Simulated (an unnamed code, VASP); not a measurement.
RuCl2 in VASP and in the unnamed code

INCAR

```
  PREC = Accurate
  ENCUT = 520
  EDIFF = 1E-6
  ISMEAR = 0
  SIGMA = 0.05
  LREAL = F
  LASPH = T
  NELM = 100
  ALGO = Normal
  ISIF = 2
  LWAVE = F
  LCHARG = F
  GGA = PE
  NBANDS = 21
```

Contents of KPOINTS:

```
Automatic mesh
0
Gamma
  12 12 6
```

POSCAR

```
RuCl2
1.0
    3.5991493021      0.0000000000      0.0000000000
   -1.7995746510      3.0546156331      0.0000000000
    0.0000000000      0.0000000000      6.3422699910
Ru Cl
1 2
Direct
    0.0000000000      0.0000000000      0.0000000000
    0.3333333333      0.6666666667      0.1927259863
    0.6666666667      0.3333333333      0.8072740137
```

Input for the unnamed code:

```yaml
crystal:
  lattice:
    - [3.5991493021, 0.0, 0.0]
    - [-1.799574651, 3.0546156331, 0.0]
    - [0.0, 0.0, 6.342269991]
  atoms:
    - { symbol: Ru, position: [0.0, 0.0, 0.0] }
    - { symbol: Cl, position: [0.3333333333, 0.6666666667, 0.1927259863] }
    - { symbol: Cl, position: [0.6666666667, 0.3333333333, 0.8072740137] }
basis:
  ecutwfc: 420
  ecutrho_ratio: 4
kpoints:
  mp_grid: { grid: [12, 12, 6] }
hamiltonian:
  xc: pbe
scf:
  occupations: { method: gaussian, width: 0.05 }
output:
  forces: true
  stress: true
  eigenvalues: true
```

Change from the starting cell: strain e2 = -0.02, atoms carried along.

Alike in both runs: task single point; functional PBE; k mesh 12 × 12 × 6; occupations gaussian, width 0.05 eV; no spin polarisation.

|  | VASP | unnamed code |
| --- | --- | --- |
| version | VASP 6.6.1 | unnamed code |
| potentials or method | VASP PAW PBE potentials, release 64 (Ru_pv, Cl), cutoff 520 eV | scalar-relativistic, plane waves, PAW |
| valence electrons in the cell | 28 | 30 |

The unnamed code gave:

```
gap on the k mesh at the Fermi level (eV)                     : 1.09
least direct gap on the mesh (eV)                             : 1.10
pressure (GPa)                                                : 1.8
traceless stress, the component that is largest in VASP (GPa) : 1.53
rms of the force components (eV/Å)                            : 0.103
```

Question: What did VASP give for the same quantities?

Answer: gap on the k mesh at the Fermi level (eV): 1.09; least direct gap on the mesh (eV): 1.10; pressure (GPa): 1.7; traceless stress, the component that is largest in VASP (GPa): 1.52; rms of the force components (eV/Å): 0.103.

Atom by atom the forces differ by 0.001 eV/Å (rms over components). The functional is the same, so the differences come from potentials, cutoffs and numerics. VASP's potentials hold 28 valence electrons a cell and the unnamed code's 30, so a difference there can come from the potentials and not from the codes.

Time and hardware:

- unnamed code: 6.2 s of wall time on 2 threads of an Arm Neoverse V2, started by `dft run input.yaml --threads 2 --pin off --max-ram 2662MiB --backend cpu --events-out ev --progress --plain --runs-dir out`.

Each time is that of a single run on a shared host, so it is rough. A time includes anything else that the run computed. The unnamed code was a development build. These times show the scale of the cost.
